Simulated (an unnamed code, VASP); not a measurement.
Bi in VASP and in the unnamed code

```xyz
2
Lattice="4.6752 0.0000 0.0000 -2.3376 4.0488 0.0000 0.0000 0.0000 11.8290" Properties=species:S:1:pos:R:3 pbc="T T T"
Bi    0.0000    2.6992    2.9573
Bi    2.3376    1.3496    8.8718
```

Change from the starting cell: equal xx and yy strain of +3 %, crystal datasets.

Alike in both runs: task electric field gradients; functional PBEsol; k mesh 9 × 9 × 3; occupations fermi-dirac, width 0.03 eV; no spin polarisation.

```csv
,VASP,unnamed code
version,VASP 6.6.1,unnamed code
potentials or method,"VASP PAW PBE potentials, release 64 (Bi_d), cutoff 520 eV","all-electron PAW with datasets made for the crystal, scalar-relativistic"
```

```csv
,VASP,unnamed code,unnamed code less VASP
pressure (GPa),-3.2,-3.1,+0.02
"traceless stress, the component that is largest in VASP (GPa)",2.75,2.75,0.000
size of Vzz on the site where it differs most (V/Å²),140.8,134.4,-6.38
```

VASP's potentials were made for PBE, not for PBEsol. The unnamed code ran all-electron here, and VASP with PAW potentials.

Spin-orbit coupling is off throughout.

Cost of the runs:

|  | VASP | unnamed code |
| --- | --- | --- |
| wall time | not given | 4.4 s |
| run on | 1 core | 1 thread |
| processor | AMD EPYC 7R13 (Zen 3) | Intel Xeon 6975P-C (Granite Rapids) |
| launch command | `mpirun -np 1 vasp_std > vasp.out` | `dft run input.yaml --threads 1 --pin off --max-ram 3072MiB --backend cpu --events-out ev --progress --plain --runs-dir out` |

Each run was timed once on a shared host, so it is rough. A time includes anything else that the run computed. The unnamed code was a development build. These times show the scale of the cost.
